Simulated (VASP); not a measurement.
A run of VASP 6.6.1 is set up as follows.

Contents of INCAR:

```
PREC = Accurate
ENCUT = 700
EDIFF = 1E-6
ISMEAR = 0
SIGMA = 0.05
LREAL = F
LASPH = T
NELM = 120
ALGO = Normal
ISIF = 2
LWAVE = F
LCHARG = F
GGA = PS
NBANDS = 22
GGA_COMPAT = F
```

File KPOINTS:

```
Automatic mesh
0
Gamma
  12 12 6
```

POSCAR

```
NiO2
1.0
    2.8028105550      0.0000000000      0.0000000000
   -1.4014052775      2.4273051426      0.0000000000
    0.0000000000      0.0000000000      4.9060395955
Ni O
1 2
Direct
    0.0000000000      0.0000000000      0.5000000000
    0.6666666667      0.3333333333      0.6876599244
    0.3333333333      0.6666666667      0.3123400756
```

Potentials or basis: VASP PAW PBE potentials, release 64 (Ni_sv_GW, O).

The run is started by

```console
$ cat potpaw_PBE.64/Ni_sv_GW/POTCAR potpaw_PBE.64/O/POTCAR > POTCAR
$ mpirun -np 1 vasp_std > vasp.out
```

Q: Predict the band gap on the k mesh.

A: 1.02 eV (least direct gap 1.28 eV).

Q: Predict the pressure.

A: -1.3 GPa.

Q: What does it give for the largest force?

A: 0.111 eV/Å.

Forces on the atoms (eV/Å):
```
Ni   0.000  0.000  0.000
O    0.000  0.000  0.111
O    0.000  0.000 -0.111
```

Caveat: the PAW data sets were made with another functional, which shifts forces and pressure a little; the run has no spin polarisation. Spin polarisation is off, so any magnetic state and its effect on volume and gap are missing.

Run time: the PBEsol single point behind this (3 atoms in its input) took 90 s (wall time) on one MPI rank of Intel Xeon Platinum 8375C (Ice Lake). The host was shared with other jobs, which can slow a run.
